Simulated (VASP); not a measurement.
# Si (a cell with a defect) in VASP: relaxation of the atoms with PBE

Aim: the relaxation of the atoms of Si (a cell with a defect) with PBE.

Program: VASP 6.6.1. These are calculated values, not measurements. Logs are shortened: lines on timing, memory, paths and dates and some standing lists are left out, and cuts for length are marked.

### Step 1. The cell of the first run

The cell holds a defect, 63 atoms: a = 10.860 Å, b = 10.860 Å, c = 10.860 Å, α = 90.00°, β = 90.00°, γ = 90.00°.

### Step 2. Relaxation of the atoms, PBE

INCAR reads:

```
SYSTEM = Si
PREC = Accurate ; ENCUT = 520
EDIFF = 1E-6 ; ISMEAR = 0
SIGMA = 0.05 ; LREAL = Auto
LASPH = .TRUE. ; NELM = 80
ALGO = Normal ; ISIF = 2
LWAVE = .FALSE. ; LCHARG = .FALSE.
GGA = PE ; IBRION = 2
NSW = 80 ; EDIFFG = -0.03
NELECT = 254.0 ; NCORE = 4
```

KPOINTS reads:

```
regular mesh
0
G
  1 1 1
  0 0 0
```

POSCAR reads:

```
Si
1.0
   10.8600000000      0.0000000000      0.0000000000
    0.0000000000     10.8600000000      0.0000000000
    0.0000000000      0.0000000000     10.8600000000
Si
63
Direct
    0.5025594000      0.0021359000     -0.0016724000
    0.6236020000      0.1259352000      0.1274665000
    0.7484507000      0.2481183000      0.0008755000
    0.8759025000      0.3767580000      0.1231712000
    0.7502262000     -0.0003345000      0.2510044000
    0.8760893000      0.1185032000      0.3727962000
    0.0018274000     -0.0017252000      0.0030578000
    0.1243196000      0.1266067000      0.1262443000
    0.2488062000      0.2556556000     -0.0043419000
    0.3732140000      0.3778537000      0.1282144000
    0.6260729000      0.6254681000      0.1250175000
    0.7472150000      0.7518188000      0.0009046000
    0.8749501000      0.8750157000      0.1204726000
    0.2507657000      0.0005245000      0.2474145000
    0.3692664000      0.1286533000      0.3760875000
    0.4985699000      0.2500246000      0.2524709000
    0.6216106000      0.3780081000      0.3762623000
    0.7506982000      0.4959038000      0.2495816000
    0.8756778000      0.6251926000      0.3746209000
    0.4970341000      0.0008473000      0.4992231000
    0.6253899000      0.1241161000      0.6256986000
    0.7477975000      0.2567620000      0.5009740000
    0.8739707000      0.3748013000      0.6257311000
    0.7460734000     -0.0046455000      0.7542919000
    0.8738264000      0.1249004000      0.8760574000
   -0.0021211000      0.5015099000     -0.0000688000
    0.1251784000      0.6218292000      0.1258445000
    0.2502668000      0.7529835000     -0.0016966000
    0.3746899000      0.8750064000      0.1252744000
    0.0032502000      0.2499588000      0.2502720000
    0.1232705000      0.3727157000      0.3756478000
    0.2525313000      0.4972345000      0.2550763000
    0.3785767000      0.6220260000      0.3753939000
    0.5027649000      0.7487283000      0.2459051000
    0.6252764000      0.8739765000      0.3770328000
   -0.0055289000     -0.0079262000      0.4981329000
    0.1261102000      0.1293583000      0.6254430000
    0.2465503000      0.2515242000      0.5015855000
    0.3702373000      0.3781156000      0.6303318000
    0.5000082000      0.4963296000      0.4996639000
    0.6248182000      0.6194950000      0.6286174000
    0.7464862000      0.7473296000      0.4994023000
    0.8783663000      0.8762700000      0.6203040000
    0.2518336000      0.0004572000      0.7489785000
    0.3752045000      0.1239395000      0.8775146000
    0.5044294000      0.2447323000      0.7505170000
    0.6247240000      0.3708349000      0.8753867000
    0.7482624000      0.4982988000      0.7495014000
    0.8753554000      0.6235816000      0.8759830000
    0.0032088000      0.7496454000      0.2474089000
    0.1226322000      0.8720755000      0.3784683000
   -0.0037067000      0.5008765000      0.4990289000
    0.1242081000      0.6255036000      0.6263010000
    0.2488973000      0.7419880000      0.4983212000
    0.3795290000      0.8780238000      0.6202116000
   -0.0003355000      0.2522668000      0.7502206000
    0.1252621000      0.3685386000      0.8735501000
    0.2508391000      0.5007781000      0.7477914000
    0.3730938000      0.6281939000      0.8716315000
    0.5027154000      0.7518249000      0.7546657000
    0.6225852000      0.8730970000      0.8803996000
   -0.0036013000      0.7540417000      0.7529233000
    0.1266840000      0.8732012000      0.8774868000
```

Potentials or basis: VASP PAW PBE potentials, release 64 (Si).

Run with:

```console
$ cat potpaw_PBE.64/Si/POTCAR > POTCAR
$ mpirun -np 4 vasp_gam > vasp.out
```

OUTCAR:

```text
SYSTEM = Si
   PREC = Accurate
   ENCUT = 520
   EDIFF = 1E-6
   ISMEAR = 0
   LREAL = Auto
   LASPH = .TRUE.
   NELM = 80
   ISIF = 2
   GGA = PE
   IBRION = 2
   NSW = 80
   EDIFFG = -0.03
   NELECT = 254.0

 ion  position               nearest neighbor table
   1  0.503  0.002  0.998-  61 2.30  45 2.32   2 2.35  29 2.39
   2  0.624  0.126  0.127-   3 2.34   1 2.35  16 2.35   5 2.36
   3  0.748  0.248  0.001-  47 2.33  25 2.34   2 2.34   4 2.37
   4  0.876  0.377  0.123-  26 2.32  18 2.33   3 2.37  30 2.39
   5  0.750  1.000  0.251-   6 2.30   2 2.36  35 2.36  13 2.38
   6  0.876  0.119  0.373-   5 2.30  36 2.32  30 2.39  22 2.48
   7  0.002  0.998  0.003-  13 2.31   8 2.35  63 2.35  25 2.39
   8  0.124  0.127  0.126-  30 2.31  14 2.34   7 2.35   9 2.41
   9  0.249  0.256  0.996-  57 2.25  45 2.36  10 2.38   8 2.41
  10  0.373  0.378  0.128-  32 2.30  16 2.37   9 2.38
  11  0.626  0.625  0.125-  34 2.30  12 2.33  18 2.38
  12  0.747  0.752  0.001-  61 2.30  13 2.32  11 2.33  49 2.39
  13  0.875  0.875  0.120-   7 2.31  12 2.32   5 2.38  50 2.39
  14  0.251  0.001  0.247-  29 2.33   8 2.34  15 2.35  51 2.43
  15  0.369  0.129  0.376-  38 2.33  16 2.35  14 2.35  20 2.37
  16  0.499  0.250  0.252-   2 2.35  15 2.35  17 2.35  10 2.37
  17  0.622  0.378  0.376-  40 2.28  22 2.33  18 2.34  16 2.35
[... 32 lines left out ...]
  50  0.003  0.750  0.247-  27 2.33  51 2.34  19 2.38  13 2.39
  51  0.123  0.872  0.378-  36 2.31  50 2.34  54 2.36  14 2.43
  52  0.996  0.501  0.499-  19 2.32  23 2.35  31 2.37  53 2.38
  53  0.124  0.626  0.626-  54 2.32  58 2.34  52 2.38  62 2.40
  54  0.249  0.742  0.498-  53 2.32  33 2.34  51 2.36  55 2.44
  55  0.380  0.878  0.620-  20 2.27  44 2.38  60 2.41  54 2.44
  56  1.000  0.252  0.750-  57 2.29  23 2.34  37 2.35  25 2.38
  57  0.125  0.369  0.874-   9 2.25  56 2.29  58 2.41  26 2.43
  58  0.251  0.501  0.748-  39 2.25  53 2.34  59 2.34  57 2.41
  59  0.373  0.628  0.872-  60 2.32  58 2.34  28 2.35
  60  0.503  0.752  0.755-  61 2.30  59 2.32  41 2.39  55 2.41
  61  0.623  0.873  0.880-  12 2.30  60 2.30   1 2.30  24 2.33
  62  0.996  0.754  0.753-  43 2.34  63 2.35  49 2.35  53 2.40
  63  0.127  0.873  0.877-  28 2.29  62 2.35   7 2.35  44 2.39

  LATTYP: Found a simple cubic cell.
 ALAT       =    10.8600000000

  Lattice vectors:

 A1 = (  10.8600000000,   0.0000000000,   0.0000000000)
 A2 = (   0.0000000000,  10.8600000000,   0.0000000000)
 A3 = (   0.0000000000,   0.0000000000,  10.8600000000)

Analysis of symmetry for initial positions (statically):
=====================================================================
 Subroutine PRICEL returns:
 Original cell was already a primitive cell.

 Routine SETGRP: Setting up the symmetry group for a
 simple cubic supercell.

 Subroutine GETGRP returns: Found  1 space group operations
 (whereof  1 operations were pure point group operations)
 out of a pool of 48 trial point group operations.

The static configuration has the point symmetry C_1 .

Analysis of symmetry for dynamics (positions and initial velocities):
=====================================================================
 Subroutine PRICEL returns:
 Original cell was already a primitive cell.

 Routine SETGRP: Setting up the symmetry group for a
 simple cubic supercell.

 Subroutine GETGRP returns: Found  1 space group operations
 (whereof  1 operations were pure point group operations)
 out of a pool of 48 trial point group operations.

The dynamic configuration has the point symmetry C_1 .

 Subroutine INISYM returns: Found  1 space group operations
 (whereof  1 operations are pure point group operations),
 and found     1 'primitive' translations

----------------------------------------------------------------------------------------

                                     Primitive cell

  volume of cell :    1280.8241

  direct lattice vectors                    reciprocal lattice vectors
    10.860000000  0.000000000  0.000000000     0.092081031  0.000000000  0.000000000
     0.000000000 10.860000000  0.000000000     0.000000000  0.092081031  0.000000000
[... 163 lines left out ...]
            Coordinates               Weight
  0.000000  0.000000  0.000000      1.000000
   k-points           NKPTS =      1   k-points in BZ     NKDIM =      1   number of bands    NBANDS=    159
   number of dos      NEDOS =    301   number of ions     NIONS =     63
   total plane-waves  NPLWV = 592704
   dimension x,y,z NGX =    84 NGY =   84 NGZ =   84
   dimension x,y,z NGXF=   168 NGYF=  168 NGZF=  168
   ions per type =              63
   NGX,Y,Z   is equivalent  to a cutoff of  12.86, 12.86, 12.86 a.u.
   NGXF,Y,Z  is equivalent  to a cutoff of  25.72, 25.72, 25.72 a.u.
 SYSTEM =  Si
   PREC   = accura    normal or accurate (medium, high low for compatibility)
   ISTART =      0    job   : 0-new  1-cont  2-samecut
   ICHARG =      2    charge: 1-file 2-atom 10-const
   ISPIN  =      1    spin polarized calculation?
   LNONCOLLINEAR =      F non collinear calculations
   LSORBIT =      F    spin-orbit coupling
   LASPH  =      T    aspherical Exc in radial PAW
   ENCUT  =  520.0 eV  38.22 Ry    6.18 a.u.  20.19 20.19 20.19*2*pi/ulx,y,z
   NELM   =     80;   NELMIN=  2; NELMDL= -5     # of ELM steps
   EDIFF  = 0.1E-05   stopping-criterion for ELM
   LREAL  =      T    real-space projection
   EDIFFG = -.3E-01   stopping-criterion for IOM
   NSW    =     80    number of steps for IOM
   IBRION =      2    ionic relax: 0-MD 1-quasi-New 2-CG
   NFREE  =      1    steps in history (QN), initial steepest desc. (CG)
   ISIF   =      2    stress and relaxation
   ISYM   =      2    0-nonsym 1-usesym 2-fastsym
   POTIM  = 0.5000    time-step for ionic-motion
   TEBEG  =    0.0;   TEEND  =   0.0 temperature during run
   PSTRESS=    0.0 pullay stress
   NELECT =     254.0000    total number of electrons
   NUPDOWN=      -1.0000    fix difference up-down
   EMIN   =  10.00;   EMAX   =-10.00  energy-range for DOS
   EFERMI =   0.00;   METHOD = LEGACY
   ISMEAR =     0;   SIGMA  =   0.05  broadening in eV -4-tet -1-fermi 0-gaus
   EFERMI_NEDOS =   21; number of points for ismear=-14 and -15
   IALGO  =     38    algorithm
   IMIX   =      4    mixing-type and parameters
     AMIX     =   0.40;   BMIX     =  1.00
     AMIX_MAG =   1.60;   BMIX_MAG =  1.00
  volume/ion in A,a.u.               =      20.33       137.20
  Fermi-wavevector in a.u.,A,eV,Ry     =   0.954677  1.804077 12.400449  0.911407
  Thomas-Fermi vector in A             =   2.083445
   LORBIT       =      0    0 simple, 1 ext, 2 COOP (PROOUT), +10 PAW based schemes
   GGA     = PE    functional components
   LHFCALC =     F    Hartree Fock is set to
   AEXX    =    0.0000 exact exchange contribution
   IVDW    =     0    specifies the selected vdW correction
   LEPSILON=     F    determine dielectric tensor
   LRPA    =     F    only Hartree local field effects (RPA)
 conjugate gradient relaxation of ions
 non-spin polarized calculation
 Gauss-broadening in eV      SIGMA  =   0.05
  energy-cutoff  :      520.00
  volume of cell :     1280.82
 maximum number of plane-waves:     17229
 NGX is ok and might be reduce to    84

--------------------------------------- Ionic step        1  -------------------------------------------

 number of electron     253.9999996 magnetization

 Free energy of the ion-electron system (eV)
  ---------------------------------------------------
  ext. energy  EPLUGINS =         0.00000000
  ---------------------------------------------------
  free energy    TOTEN  =      -318.20717584 eV

  energy without entropy =     -318.12106518  energy(sigma->0) =     -318.16412051

------------------------ aborting loop because EDIFF is reached ----------------------------------------

  FORCE on cell =-STRESS in cart. coord.  units (eV):
  Direction    XX          YY          ZZ          XY          YZ          ZX
  --------------------------------------------------------------------------------------
  -------------------------------------------------------------------------------------
  Total       36.6249173     37.5107643     38.1071845     -3.4822232     -1.1950817      1.1851600
  in kB       45.8139523     46.9220546     47.6681139     -4.3558981     -1.4949225      1.4825115
  external PRESSURE =      46.8013736 kB  Pullay stress =       0.0000000 kB
[... 272 lines left out ...]
  FREE ENERGIE OF THE ION-ELECTRON SYSTEM (eV)
  ---------------------------------------------------
  free  energy   TOTEN  =      -319.1279686796 eV

  energy  without entropy=     -319.0462036064  energy(sigma->0) =     -319.08708614

[... ionic steps 4 to 13 ...]

--------------------------------------- Ionic step       14  -------------------------------------------

 number of electron     253.9999986 magnetization

------------------------ aborting loop because EDIFF is reached ----------------------------------------
[... 189 lines left out ...]
--------------------------------------- Ionic step       16  -------------------------------------------

 number of electron     253.9999986 magnetization

 Free energy of the ion-electron system (eV)
  ---------------------------------------------------
  ext. energy  EPLUGINS =         0.00000000
  ---------------------------------------------------
  free energy    TOTEN  =      -319.32294326 eV

  energy without entropy =     -319.24117446  energy(sigma->0) =     -319.28205886

 E-fermi :   6.3208     XC(G=0):  -9.3769

 val. band max:        6.3117472604   @ k =   0.0000   0.0000   0.0000
 cond. band min:       6.3991552800   @ k =   0.0000   0.0000   0.0000
 fundamental gap:      0.0874080196
 Fermi energy:         6.3207771082

 k-point     1 :       0.0000    0.0000    0.0000
  band No.  band energies     occupation
      1      -6.2260      2.00000
      2      -5.1859      2.00000
      3      -5.1845      2.00000
      4      -5.1535      2.00000
      5      -5.1526      2.00000
      6      -5.1518      2.00000
[... 131 lines left out ...]
    138       6.9138      0.00000
    139       6.9152      0.00000
 [bands above 139 left out]

------------------------ aborting loop because EDIFF is reached ----------------------------------------

  FORCE on cell =-STRESS in cart. coord.  units (eV):
  Direction    XX          YY          ZZ          XY          YZ          ZX
  --------------------------------------------------------------------------------------
  -------------------------------------------------------------------------------------
  Total       32.1911725     32.4660897     32.2767769     -0.4576506     -0.4268069      0.5517280
  in kB       40.2677999     40.6116926     40.3748821     -0.5724731     -0.5338909      0.6901542
  external PRESSURE =      40.4181249 kB  Pullay stress =       0.0000000 kB
[... 78 lines left out ...]
  FREE ENERGIE OF THE ION-ELECTRON SYSTEM (eV)
  ---------------------------------------------------
  free  energy   TOTEN  =      -319.3229432648 eV

  energy  without entropy=     -319.2411744556  energy(sigma->0) =     -319.28205886

 reached required accuracy - stopping structural energy minimisation
```

It took 20 min on 4 MPI ranks of Oxide Virtual Turin-like, shared host; peak memory 0.39 GiB.

Results:

```
Free energy                  : -319.3229 eV
Energy gained by relaxing    : 17.7 meV/atom
Ionic steps                  : 16
Largest force after relaxing : 0.023 eV/Å
```

Forces on the atoms (eV/Å):
```
Si  -0.003 -0.002  0.008
Si  -0.002  0.010  0.002
Si   0.006 -0.005  0.003
Si  -0.004  0.002  0.002
Si   0.000 -0.001 -0.001
Si   0.002 -0.001  0.006
Si   0.006 -0.009 -0.007
Si   0.000  0.002  0.002
Si   0.007  0.007 -0.004
Si  -0.005  0.008  0.000
Si  -0.002 -0.005  0.002
Si  -0.002  0.001  0.007
Si   0.008  0.002  0.011
Si   0.003  0.006  0.015
Si   0.007 -0.013 -0.011
Si   0.000 -0.009  0.003
Si   0.007 -0.002 -0.011
Si   0.010 -0.004 -0.010
Si   0.009  0.003 -0.004
Si   0.000 -0.008 -0.008
Si   0.002  0.004 -0.009
Si   0.002 -0.003  0.010
Si  -0.002  0.001 -0.005
Si   0.011 -0.005 -0.009
Si   0.003  0.000  0.000
Si   0.005 -0.015  0.007
Si   0.014  0.006 -0.007
Si  -0.004 -0.007 -0.016
Si   0.003  0.006 -0.013
Si  -0.003  0.006 -0.003
Si  -0.007 -0.012  0.006
Si  -0.006  0.008  0.001
Si   0.006  0.001 -0.005
Si   0.008 -0.006  0.004
Si  -0.014  0.006  0.009
Si   0.003  0.000  0.003
Si  -0.012  0.000  0.000
Si   0.000  0.012  0.006
Si   0.010 -0.005 -0.001
Si  -0.008  0.008  0.020
Si  -0.006  0.003 -0.011
Si   0.001 -0.001  0.003
Si  -0.009  0.001  0.004
Si  -0.004  0.003 -0.009
Si  -0.002  0.002  0.002
Si  -0.001 -0.001  0.000
Si  -0.017 -0.005  0.003
Si   0.006 -0.001  0.003
Si  -0.012  0.006 -0.007
Si   0.002  0.000  0.001
Si   0.001 -0.013  0.004
Si  -0.011 -0.003  0.008
Si  -0.001  0.008  0.004
Si   0.002  0.008 -0.003
Si  -0.004  0.003 -0.013
Si   0.005 -0.006 -0.009
Si  -0.003 -0.001 -0.001
Si   0.001  0.012  0.011
Si   0.007  0.003  0.004
Si  -0.007 -0.009 -0.002
Si  -0.005  0.005  0.002
Si   0.005  0.008 -0.002
Si  -0.002 -0.011  0.003
```

The path:
```csv
step,energy change (eV),largest force (eV/Å),pressure (GPa)
1,0.0000,1.8588,4.68
2,-0.9177,0.3606,4.43
3,-0.9208,0.3278,4.43
4,-0.9832,0.2511,4.40
5,-0.9964,0.2574,4.38
6,-1.0345,0.2068,4.34
7,-1.0527,0.1815,4.29
8,-1.0791,0.1336,4.23
9,-1.0832,0.1166,4.20
10,-1.0992,0.0814,4.15
11,-1.1011,0.1132,4.13
12,-1.1101,0.0528,4.09
13,-1.1104,0.0664,4.08
14,-1.1143,0.0394,4.06
15,-1.1144,0.0390,4.05
16,-1.1158,0.0230,4.04
```

Caveat: the k points lie up to 0.58 Å⁻¹ apart; the cell carries a net charge on a neutralising background, which shifts energy and pressure; the cell is charged against a uniform background, so pressure and absolute levels hang on convention.
